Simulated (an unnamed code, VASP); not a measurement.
## Ga in VASP and in the unnamed code

The input INCAR:

```
SYSTEM = Ga
  PREC = Accurate
  ENCUT = 520
  EDIFF = 1E-6
  ISMEAR = -1
  SIGMA = 0.1
  LREAL = .False.
  LASPH = .True.
  NELM = 100
  ALGO = Normal
  ISIF = 2
  LWAVE = .False.
  LCHARG = .False.
  GGA = RE
  NBANDS = 34
```

Contents of KPOINTS:

```
Automatic mesh
0
Gamma
  10 10 9
  0 0 0
```

The input POSCAR:

```
Ga
1.0
    2.2380479440     -3.7460159347      0.0000000000
    2.2380479440      3.7460159347      0.0000000000
    0.0000000000      0.0000000000      4.3943041302
Ga
4
Direct
    0.8439416661      0.1560583339      0.0826813058
    0.6560583339      0.3439416661      0.5826813058
    0.1560583339      0.8439416661      0.9173186942
    0.3439416661      0.6560583339      0.4173186942
```

Input for the unnamed code:

```yaml
crystal:
  lattice:
    - [2.238047944, -3.7460159347, 0.0]
    - [2.238047944, 3.7460159347, 0.0]
    - [0.0, 0.0, 4.3943041302]
  atoms:
    - { symbol: Ga, position: [0.8439416661, 0.1560583339, 0.0826813058] }
    - { symbol: Ga, position: [0.6560583339, 0.3439416661, 0.5826813058] }
    - { symbol: Ga, position: [0.1560583339, 0.8439416661, 0.9173186942] }
    - { symbol: Ga, position: [0.3439416661, 0.6560583339, 0.4173186942] }
hamiltonian:
  xc: revpbe
  pseudopotentials:
    kind: paw
    paw:
      Ga: "pseudopotentials/Ga.paw"
basis:
  ecutwfc: 420
  fft_grid_basis: typed
kpoints:
  mp_grid: { grid: [10, 10, 9], shift: [0, 0, 0] }
magnetization:
  spin_polarized: false
scf:
  occupations: { method: fermi_dirac, width: 0.1 }
output:
  stress: true
```

Alike in both runs: task single point; functional revPBE; k mesh 10 × 10 × 9; occupations fermi-dirac, width 0.1 eV; no spin polarisation.

|  | VASP | unnamed code |
| --- | --- | --- |
| version | VASP 6.6.1 | unnamed code |
| potentials or method | VASP PAW PBE potentials, release 64 (Ga_d) | plane waves (420 eV) with PAW, scalar-relativistic |
| plane-wave cutoff (eV) | 520 | 420 |
| valence electrons in the cell | 52 | 52 |

|  | VASP | unnamed code | unnamed code less VASP |
| --- | --- | --- | --- |
| pressure (GPa) | 8.1 | 7.9 | -0.20 |
| traceless stress, the component that is largest in VASP (GPa) | -0.79 | -0.80 | -0.006 |

VASP's potentials were made for PBE, not for revPBE.
